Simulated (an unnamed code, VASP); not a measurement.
# LuSi2Ru2 in VASP and in the unnamed code

```
Si Lu Ru
1.0
     0.00000    4.13393    0.00000
     4.13393    0.00000    0.00000
     2.06697    2.06697   -4.71225
Si Lu Ru
2 1 2
Direct
  0.36973 0.36973 0.26055
  0.63027 0.63027 0.73945
  0.00000 0.00000 0.00000
  0.75000 0.25000 0.50000
  0.25000 0.75000 0.50000
```

Alike in both runs: functional r2SCAN; k mesh 5 × 5 × 5; no spin polarisation.

The unnamed code relaxed the structure, and its values are those at the end. VASP's run is a single point on that final structure, the one shown.

|  | VASP | unnamed code |
| --- | --- | --- |
| version | VASP 6.6.1 | unnamed code |
| potentials or method | VASP PAW PBE potentials, release 64 (Si, Lu, Ru_sv) | PAW plane waves |
| plane-wave cutoff (eV) | 620 | 500 |
| occupations | fermi-dirac, width 0.1 eV | fermi-dirac |
| valence electrons in the cell | 65 | 65 |

|  | VASP | unnamed code | unnamed code less VASP |
| --- | --- | --- | --- |
| gap on the k mesh at the Fermi level (eV) | none | none | - |
| pressure (GPa) | 0.2 | 0.0 | -0.24 |
| rms of the force components (eV/Å) | 0.005 | 0.000 | -0.0051 |

VASP's potentials were made for PBE, not for r2SCAN. A gap of «none» marks a metal or a gap that the smearing closes.

Neither program's run includes spin-orbit coupling.

Run times:

|  | VASP | unnamed code |
| --- | --- | --- |
| wall time | not given | 30 s |
| run on | 1 core | 1 thread |
| processor | Intel Xeon Platinum 8259CL (Skylake/Cascade Lake) | Intel Xeon 6975P-C (Granite Rapids) |
| launch command | `mpirun -np 1 vasp_std > vasp.out` | `dft run input.yaml --threads 1 --pin off --max-ram 2560MiB --backend cpu --events-out ev --progress --plain --runs-dir out` |

Each run was timed once on a host shared with other jobs, which can slow it. The unnamed code's time covers its whole relaxation, of 6 steps. The unnamed code was a development build.
